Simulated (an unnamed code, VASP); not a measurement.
This is a calculation of Nb2InSe4 for the unnamed code.

input.yaml

```yaml
crystal:
  lattice:
    - [3.4598176365, 0.0, 0.0]
    - [-1.7299088182, 2.9962899657, 0.0]
    - [0.0, 0.0, 27.6402105236]
  atoms:
    - { symbol: Se, position: [0.66666667, 0.33333334, 0.2713438088] }
    - { symbol: Nb, position: [0.0, 0.0, 0.3316299013] }
    - { symbol: Se, position: [0.66666667, 0.33333334, 0.3919159937] }
    - { symbol: In, position: [0.66666667, 0.33333334, 0.5] }
    - { symbol: Se, position: [0.66666667, 0.33333334, 0.6080840063] }
    - { symbol: Nb, position: [0.0, 0.0, 0.6683700987] }
    - { symbol: Se, position: [0.66666667, 0.33333334, 0.7286561912] }
hamiltonian:
  xc: pbe
  pseudopotentials: { kind: paw }
kpoints:
  mp_grid: { grid: [9, 9, 1] }
scf:
  occupations: { method: fermi_dirac, width: 0.05 }
output:
  forces: true
  eigenvalues: true
efield:
  axis: 3
  dipole_correction: true
  ramp_width: 0.04
```

Potentials or basis: unnamed-code PAW.

Launch:

```sh
$ dft run input.yaml --threads 4 --pin off --max-ram 11264MiB --backend cpu --events-out ev --progress --plain --runs-dir out
```

**Question.** Set up the same calculation for VASP 6.6.1. Potentials there: VASP PAW PBE potentials, release 64 (Se, Nb_sv, In_d).

**Answer.** As run (the cutoff follows the program's own potentials):

The input INCAR:

```
PREC = Accurate
ENCUT = 400
EDIFF = 1E-6
ISMEAR = -1
SIGMA = 0.05
LREAL = False
LASPH = True
NELM = 120
ALGO = Normal
ISIF = 2
LWAVE = False
LCHARG = False
LDIPOL = True
IDIPOL = 3
DIPOL = 0.5 0.5 0.500
GGA = PE
NBANDS = 40
GGA_COMPAT = False
NELMDL = -8
```

File KPOINTS:

```
regular mesh
0
Gamma
  9 9 1
```

File POSCAR:

```
Nb2InSe4
1.0
    3.4598176365      0.0000000000      0.0000000000
   -1.7299088182      2.9962899657      0.0000000000
    0.0000000000      0.0000000000     27.6402105236
Se Nb In
4 2 1
Direct
    0.6666666700      0.3333333400      0.2713438088
    0.6666666700      0.3333333400      0.3919159937
    0.6666666700      0.3333333400      0.6080840063
    0.6666666700      0.3333333400      0.7286561912
    0.0000000000      0.0000000000      0.3316299013
    0.0000000000      0.0000000000      0.6683700987
    0.6666666700      0.3333333400      0.5000000000
```

Potentials or basis: VASP PAW PBE potentials, release 64 (Se, Nb_sv, In_d).

The run is started by

```bash
$ cat potpaw_PBE.64/Se/POTCAR potpaw_PBE.64/Nb_sv/POTCAR potpaw_PBE.64/In_d/POTCAR > POTCAR
$ mpirun -np 1 vasp_std > vasp.out
```

Both were run:

|  | VASP | unnamed code | unnamed code less VASP |
| --- | --- | --- | --- |
| gap on the k mesh at the Fermi level (eV) | none | none | - |
| rms of the force components (eV/Å) | 0.033 | 0.031 | -0.0017 |

A gap of «none» marks a metal or a gap that the smearing closes. The functional is the same, so the differences come from potentials, cutoffs and numerics. VASP's potentials hold 63 valence electrons a cell and the unnamed code's 103, so a difference there can come from the potentials and not from the codes.

Cost of the runs:

|  | unnamed code | VASP |
| --- | --- | --- |
| wall time | 3.8 s | not given |
| run on | 4 threads | 1 core |
| processor | Arm Neoverse V2 | Intel Xeon (Emerald Rapids) |
| launch command | `dft run input.yaml --threads 4 --pin off --max-ram 11264MiB --backend cpu --events-out ev --progress --plain --runs-dir out` | `mpirun -np 1 vasp_std > vasp.out` |

Each time is that of a single run on a shared host, so it is rough. A time includes anything else that the run computed. The unnamed code was a development build. These times show the scale of the cost.
